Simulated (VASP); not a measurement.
A run of VASP 6.6.1 is set up as follows.

INCAR

```
ALGO = Normal ; EDIFF = 1E-6
ENCUT = 600 ; GGA = RP
GGA_COMPAT = False ; ISIF = 2
ISMEAR = -1 ; LASPH = True
LCHARG = False ; LREAL = False
LWAVE = False ; NBANDS = 47
NELM = 120 ; PREC = Accurate
SIGMA = 0.05
```

KPOINTS

```
k-points
0
Gamma
  2 2 2
```

POSCAR

```
Na2AlTlF6
1.0
    0.0000000000      4.4149100000      4.4149100000
    4.4149100000      0.0000000000      4.4149100000
    4.4149100000      4.4149100000      0.0000000000
Na Al Tl F
2 1 1 6
Direct
    0.7500000000      0.7500000000      0.7500000000
    0.2500000000      0.2500000000      0.2500000000
    0.0000000000      0.0000000000      0.0000000000
    0.5000000000      0.5000000000      0.5000000000
    0.7929200000      0.2070800000      0.2070800000
    0.2070800000      0.2070800000      0.7929200000
    0.2070800000      0.7929200000      0.7929200000
    0.2070800000      0.7929200000      0.2070800000
    0.7929200000      0.2070800000      0.7929200000
    0.7929200000      0.7929200000      0.2070800000
```

Potentials or basis: VASP PAW PBE potentials, release 64 (Na_pv, Al, Tl_d, F).

The run is started by

```bash
$ cat potpaw_PBE.64/Na_pv/POTCAR potpaw_PBE.64/Al/POTCAR potpaw_PBE.64/Tl_d/POTCAR potpaw_PBE.64/F/POTCAR > POTCAR
$ mpirun -np 1 vasp_std > vasp.out
```

Predict the band gap on the k mesh.

4.27 eV (least direct gap 4.40 eV).

Estimate the largest force.

0.092 eV/Å.

Forces in eV/Å, atoms in the order of the input:
```
Na   0.000  0.000  0.000
Na   0.000  0.000  0.000
Al   0.000  0.000  0.000
Tl   0.000  0.000  0.000
F    0.092  0.000  0.000
F    0.000  0.000  0.092
F   -0.092  0.000  0.000
F    0.000  0.092  0.000
F    0.000 -0.092  0.000
F    0.000  0.000 -0.092
```

Caveat: the k points lie up to 0.62 Å⁻¹ apart; the PAW data sets were made with another functional, which shifts forces and pressure a little; spin-orbit coupling is left out, which moves the levels of the heavy elements. A k mesh can miss the band edges.

Timing: the RPBE single point behind this (10 atoms in its input) needed 25 s of wall time on one MPI rank of Intel Xeon 8481C. The host was shared with other jobs.
